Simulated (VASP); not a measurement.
Set up this calculation in VASP 6.6.1, as the native input.

```
Task                   : single point
Functional             : PBE
Potentials or basis    : VASP PAW PBE potentials, release 64 (Cs_sv, Sr_sv, Cd, As)
Cutoff                 : 500 eV
k mesh                 : 3 × 3 × 2
Occupations            : gaussian, width 0.2 eV
Spin                   : no spin polarisation
Dipole correction      : no
Further INCAR settings : ALGO = Normal; EDIFF = 1e-06; NBANDS = 45
```

The structure of CsSrCd3As3 lies in POSCAR:

```
CsSrCd3As3
1.0
    6.6050939184      0.0000000000      0.0000000000
   -3.3025469592      5.7201791278      0.0000000000
    0.0000000000      0.0000000000      5.9621392109
Cs Sr Cd As
1 1 3 3
Direct
    0.0000000000      0.0000000000      0.5000000000
    0.0000000000      0.0000000000      0.0000000000
    0.5000000000      0.0000000000      0.5000000000
    0.0000000000      0.5000000000      0.5000000000
    0.5000000000      0.5000000000      0.5000000000
    0.5000000000      0.0000000000      0.0000000000
    0.0000000000      0.5000000000      0.0000000000
    0.5000000000      0.5000000000      0.0000000000
```

The cell was generated, and may not be a known phase.

The input as run:

INCAR

```
SYSTEM = CsSrCd3As3
  PREC = Accurate
  ENCUT = 500
  EDIFF = 1E-6
  ISMEAR = 0
  SIGMA = 0.2
  LREAL = .FALSE.
  LASPH = .TRUE.
  NELM = 120
  ALGO = Normal
  ISIF = 2
  LWAVE = .FALSE.
  LCHARG = .FALSE.
  GGA = PE
  NBANDS = 45
  GGA_COMPAT = .FALSE.
```

KPOINTS

```
regular mesh
0
G
  3 3 2
  0 0 0
```

Potentials or basis: VASP PAW PBE potentials, release 64 (Cs_sv, Sr_sv, Cd, As).

Run with:

```sh
$ cat potpaw_PBE.64/Cs_sv/POTCAR potpaw_PBE.64/Sr_sv/POTCAR potpaw_PBE.64/Cd/POTCAR potpaw_PBE.64/As/POTCAR > POTCAR
$ mpirun -np 1 vasp_std > vasp.out
```

It gave:

```json
{
  "Pressure": "0.4 GPa",
  "Band gap on the k mesh": "zero (bands 35 and 36 overlap by 1.56 eV)"
}
```

Caveat: the k points lie up to 0.53 Å⁻¹ apart, too coarse for converged energies and pressures of a metal; spin-orbit coupling is left out, which moves the levels of the heavy elements.

Wall time 73 s on 1 thread of Intel(R) Xeon(R) Processor (Emerald Rapids), with other jobs on the host, peak memory 0.35 GiB.
